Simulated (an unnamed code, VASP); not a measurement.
**Hg in VASP and in the unnamed code**

```xyz
1
Lattice="1.7290 0.9982 2.2280 -1.7290 0.9982 2.2280 0.0000 -1.9965 2.2280" Properties=species:S:1:pos:R:3 pbc="T T T"
Hg    1.7290    0.9982    2.2280
```

Alike in both runs: task relaxation of cell and atoms; functional RPBE; k mesh 11 × 11 × 11; occupations fermi-dirac, width 0.1 eV; no spin polarisation.

|  | VASP | unnamed code |
| --- | --- | --- |
| version | VASP 6.6.1 | unnamed code |
| potentials or method | VASP PAW PBE potentials, release 64 (Hg_sv_GW) | plane waves (420 eV) with PAW, scalar-relativistic |
| plane-wave cutoff (eV) | 550 | 420 |
| valence electrons in the cell | 20 | 20 |

|  | VASP | unnamed code | unnamed code less VASP |
| --- | --- | --- | --- |
| relaxed volume (Å³/atom) | 30.04 | 101.43 | +71.389 |
| relaxed length of the cell vector where the two differ most in proportion (Å) | 3.277 | 5.064 | +1.7874 |

VASP's potentials were made for PBE, not for RPBE. One of these differences is far larger than is usual between the two programs; its cause wasn't traced.

Neither program's run includes spin-orbit coupling. Noted on VASP's run: the volume moved by over 15 %.
